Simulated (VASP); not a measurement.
A run of VASP 6.6.1 is set up as follows.

Contents of POSCAR:

```
TiTe2
1.0
    3.7880850563      0.0000000000      0.0000000000
   -1.8940425281      3.2805778905      0.0000000000
    0.0000000000      0.0000000000     31.0348229728
Ti Te
1 2
Direct
    0.0000000000      0.0000000000      0.2899968209
    0.3333333333      0.6666666667      0.3450340296
    0.6666666667      0.3333333333      0.2349596123
```

Contents of INCAR.step1:

```
SYSTEM = TiTe2
ALGO     = Normal         ! electronic algorithm
DIPOL    = 0.5 0.5 0.290
EDIFF    = 1E-4           ! SCF threshold, eV
ENCUT    = 520            ! plane-wave cutoff, eV
GGA      = PE             ! functional
IDIPOL   = 3            
ISMEAR   = -1             ! smearing method
LASPH    = .True.         ! aspherical terms in the spheres
LCHARG   = .False.        ! write CHGCAR
LDIPOL   = .True.       
LREAL    = .False.        ! projectors in reciprocal space
LWAVE    = .True.         ! write WAVECAR
NBANDS   = 19             ! bands
NELM     = 100            ! most SCF steps
PREC     = Accurate       ! precision mode
SIGMA    = 0.02           ! smearing width, eV
```

The input INCAR.step2:

```
SYSTEM = TiTe2
ALGO     = Normal         ! electronic algorithm
DIPOL    = 0.5 0.5 0.290
EDIFF    = 1E-6           ! SCF threshold, eV
ENCUT    = 520            ! plane-wave cutoff, eV
IDIPOL   = 3            
ISIF     = 2              ! what is computed and relaxed
ISMEAR   = -1             ! smearing method
ISTART   = 1            
LASPH    = .True.         ! aspherical terms in the spheres
LCHARG   = .False.        ! write CHGCAR
LDIPOL   = .True.       
LMIXTAU  = .True.       
LREAL    = .False.        ! projectors in reciprocal space
LWAVE    = .False.        ! write WAVECAR
METAGGA  = R2SCAN         ! meta-GGA
NBANDS   = 19             ! bands
NELM     = 100            ! most SCF steps
PREC     = Accurate       ! precision mode
SIGMA    = 0.02           ! smearing width, eV
```

The input KPOINTS:

```
k-points
0
Gamma
  12 12 1
  0 0 0
```

Potentials or basis: VASP PAW PBE potentials, release 64 (Ti_sv, Te).

Command:

```bash
$ cat potpaw_PBE.64/Ti_sv/POTCAR potpaw_PBE.64/Te/POTCAR > POTCAR
$ cp INCAR.step1 INCAR
$ mpirun -np 1 vasp_std > vasp.out
$ cp INCAR.step2 INCAR
$ mpirun -np 1 vasp_std > vasp.out
```

(1) Estimate the largest force.

(2) Predict the band gap on the k mesh.

Answers

(1) 0.020 eV/Å.

(2) zero (bands 12 and 13 overlap by 0.43 eV).

Caveat: the PAW data sets were made with another functional, which shifts forces and pressure a little; spin-orbit coupling is left out, which moves the levels of the heavy elements.

Timing: the r2SCAN single point behind this (3 atoms in its input) needed 9.5 min of wall time on one MPI rank of Intel Xeon 6975P-C (Granite Rapids). The host was shared with other jobs.
